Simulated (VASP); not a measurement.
Set up this calculation in VASP 6.6.1, as the native input.

* Task: single point
* Functional: PBE
* Potentials or basis: VASP PAW PBE potentials, release 64 (Mg, Se)
* Cutoff: 600 eV
* k mesh: 4 × 4 × 4
* Occupations: gaussian, width 0.01 eV
* Spin: no spin polarisation
* Dipole correction: no
* Further INCAR settings: ALGO = Normal; EDIFF = 1e-06; NBANDS = 11

The structure of MgSe lies in POSCAR:

```
MgSe
1.0
    0.0000000000      2.9735414855      2.9735414855
    2.9735414855      0.0000000000      2.9735414855
    2.9735414855      2.9735414855      0.0000000000
Mg Se
1 1
Direct
    0.0000000000      0.0000000000      0.0000000000
    0.2500000000      0.2500000000      0.2500000000
```

The input as run:

INCAR

```
PREC = Accurate ; ENCUT = 600
EDIFF = 1E-6 ; ISMEAR = 0
SIGMA = 0.01 ; LREAL = F
LASPH = T ; NELM = 120
ALGO = Normal ; ISIF = 2
LWAVE = F ; LCHARG = F
GGA = PE ; NBANDS = 11
GGA_COMPAT = F
```

KPOINTS

```
Automatic mesh
0
Gamma
  4 4 4
```

Potentials or basis: VASP PAW PBE potentials, release 64 (Mg, Se).

Launch:

```bash
$ cat potpaw_PBE.64/Mg/POTCAR potpaw_PBE.64/Se/POTCAR > POTCAR
$ mpirun -np 1 vasp_std > vasp.out
```

Results of the run:

```yaml
Pressure: 1.2 GPa
Band_gap_on_the_k_mesh: 2.63 eV, direct
```

Caveat: the k points lie up to 0.46 Å⁻¹ apart.

Run time: 5 s on 1 thread of Intel(R) Xeon(R) 6975P-C (Granite Rapids), on a shared host, peak memory 0.2 GiB.
